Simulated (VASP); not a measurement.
Here is a VASP 6.6.1 calculation.

INCAR

```
  PREC = Accurate
  ENCUT = 500
  EDIFF = 1E-7
  ISMEAR = 0
  SIGMA = 0.2
  LREAL = F
  LASPH = T
  NELM = 120
  ALGO = Normal
  ISIF = 3
  LWAVE = F
  LCHARG = F
  GGA = PE
  IBRION = 2
  NSW = 36
  EDIFFG = -0.08
  GGA_COMPAT = F
  NELMIN = 4
```

The input KPOINTS:

```
regular mesh
0
Gamma
  4 4 3
```

The input POSCAR:

```
Si4Se3
1.0
    5.5978642900      0.0000000000      0.0000000000
   -2.7989321400      4.8478926800      0.0000000000
    0.0000000000      0.0000000000      5.6804669800
Si Se
4 3
Direct
    0.0000000000      0.0000000000      0.2596834300
    0.0000000000      0.0000000000      0.7403165700
    0.3333333300      0.6666666700      0.5000000000
    0.6666666700      0.3333333300      0.5000000000
    0.5000000000      0.0000000000      0.0000000000
    0.0000000000      0.5000000000      0.0000000000
    0.5000000000      0.5000000000      0.0000000000
```

Potentials or basis: VASP PAW PBE potentials, release 64 (Si, Se).

Launch:

```bash
$ cat potpaw_PBE.64/Si/POTCAR potpaw_PBE.64/Se/POTCAR > POTCAR
$ mpirun -np 1 vasp_std > vasp.out
```

(1) Predict the band gap on the k mesh.

(2) Predict the relaxed cell.

(3) Estimate the space group after relaxing (to 0.1 Å).

(4) What does it give for the relaxed volume?

Answers

(1) zero (bands 17 and 18 overlap by 1.27 eV).

(2) a = 6.029 Å, b = 6.029 Å, c = 4.496 Å, α = 90.00°, β = 90.00°, γ = 120.00°.

(3) P6/mmm (No. 191).

(4) 20.22 Å³/atom.

Caveat: the k points lie up to 0.47 Å⁻¹ apart in the final cell, too coarse for converged energies and pressures of a metal; a cell axis changed by over 15 % at a fixed basis, so the end point is rough.

Cost: the PBE cell relaxation behind this (7 atoms in its input) took 4.8 min (wall time) on one MPI rank of Intel Xeon 8481C. The host was shared, so the time is rough.
